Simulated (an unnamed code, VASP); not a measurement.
## Na3TlTe2 in VASP and in the unnamed code

```
CELL_PARAMETERS angstrom
3.88275 2.24171 4.01261
-3.88275 2.24171 4.01261
0.00000 -4.48342 4.01261
ATOMIC_POSITIONS crystal
Na 0.33024 0.87122 0.33024
Na 0.33024 0.33024 0.87122
Na 0.87122 0.33024 0.33024
Tl 0.72702 0.72702 0.72702
Te 0.97122 0.97122 0.97122
Te 0.36544 0.36544 0.36544
```

Alike in both runs: task relaxation of cell and atoms; functional PBE; k mesh 6 × 6 × 6; occupations gaussian, width 0.02 eV; no spin polarisation.

|  | VASP | unnamed code |
| --- | --- | --- |
| version | VASP 6.6.1 | unnamed code |
| potentials or method | VASP PAW PBE potentials, release 64 (Na_pv, Tl_d, Te) | scalar-relativistic, plane waves, PAW |
| plane-wave cutoff (eV) | 600 | 420 |
| valence electrons in the cell | 46 | 72 |

|  | VASP | unnamed code | unnamed code less VASP |
| --- | --- | --- | --- |
| gap on the k mesh at the Fermi level, each at its own relaxed structure (eV) | 1.54 | 1.54 | +0.003 |
| relaxed volume (Å³/atom) | 34.93 | 34.93 | 0.000 |
| relaxed length of the cell vector where the two differ most in proportion (Å) | 6.017 | 6.017 | 0.0000 |

VASP's potentials hold 46 valence electrons a cell and the unnamed code's 72, so a difference there can come from the potentials and not from the codes.

Neither program's run includes spin-orbit coupling. Noted on VASP's run: the relaxation stopped at its first step, so nothing moved.

Run times:

|  | VASP | unnamed code |
| --- | --- | --- |
| wall time | not given | 24 s |
| run on | 1 core | 1 thread |
| processor | Intel Xeon 8259CL | AMD EPYC 9R14 (Zen 4) |
| launch command | `mpirun -np 1 vasp_std > vasp.out` | `dft run input.yaml --threads 1 --pin off --max-ram 2560MiB --backend cpu --events-out ev --progress --plain --runs-dir out` |

Each time is that of a single run on a host shared with other jobs, which can slow it. The unnamed code's time covers its whole relaxation, of 2 steps. The unnamed code was a development build.
